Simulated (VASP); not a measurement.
Input of a VASP 6.6.1 run:

File POSCAR:

```
RbAgBr2
1.0
    4.5627284768      0.0000000000      0.0000000000
    0.0000000000      4.5627284768      0.0000000000
    0.0000000000      0.0000000000      6.4192626358
Rb Br Ag
1 2 1
Direct
    0.0000000000      0.0000000000      0.0000000000
    0.0000000000      0.0000000000      0.5000000000
    0.5000000000      0.5000000000      0.0000000000
    0.5000000000      0.5000000000      0.5000000000
```

File INCAR.step1:

```
PREC     = Accurate       # precision mode
ENCUT    = 520            # plane-wave cutoff, eV
ISMEAR   = 0              # smearing method
SIGMA    = 0.01           # smearing width, eV
LREAL    = False          # projectors in reciprocal space
LASPH    = True           # aspherical terms in the spheres
NELM     = 100            # most SCF steps
NBANDS   = 25             # bands
GGA      = PE             # functional
ALGO     = Normal         # electronic algorithm
EDIFF    = 1E-4           # SCF threshold, eV
LWAVE    = True           # write WAVECAR
LCHARG   = False          # write CHGCAR
```

The input INCAR.step2:

```
PREC     = Accurate       # precision mode
ENCUT    = 520            # plane-wave cutoff, eV
EDIFF    = 1E-7           # SCF threshold, eV
ISMEAR   = 0              # smearing method
SIGMA    = 0.01           # smearing width, eV
LREAL    = False          # projectors in reciprocal space
LASPH    = True           # aspherical terms in the spheres
NELM     = 100            # most SCF steps
ALGO     = Normal         # electronic algorithm
ISIF     = 2              # what is computed and relaxed
LWAVE    = False          # write WAVECAR
LCHARG   = False          # write CHGCAR
METAGGA  = R2SCAN         # meta-GGA
LMIXTAU  = True         
NBANDS   = 25             # bands
ISTART   = 1
```

KPOINTS

```
regular mesh
0
Gamma
  6 6 4
```

Potentials or basis: VASP PAW PBE potentials, release 64 (Rb_sv, Br, Ag).

The run is started by

```console
$ cat potpaw_PBE.64/Rb_sv/POTCAR potpaw_PBE.64/Br/POTCAR potpaw_PBE.64/Ag/POTCAR > POTCAR
$ cp INCAR.step1 INCAR
$ mpirun -np 1 vasp_std > vasp.out
$ cp INCAR.step2 INCAR
$ mpirun -np 1 vasp_std > vasp.out
```

**Question.** What does it give for the band gap on the k mesh?

**Answer.** 1.73 eV (least direct gap 2.34 eV).

**Question.** What does it give for the pressure?

**Answer.** -0.6 GPa.

Caveat: the PAW data sets were made with another functional, which shifts forces and pressure a little. A k mesh can miss the band edges.

Timing: the r2SCAN single point behind this (4 atoms in its input) took 5.8 min of wall time on one MPI rank of Intel Xeon (Emerald Rapids). The host was shared with other jobs.
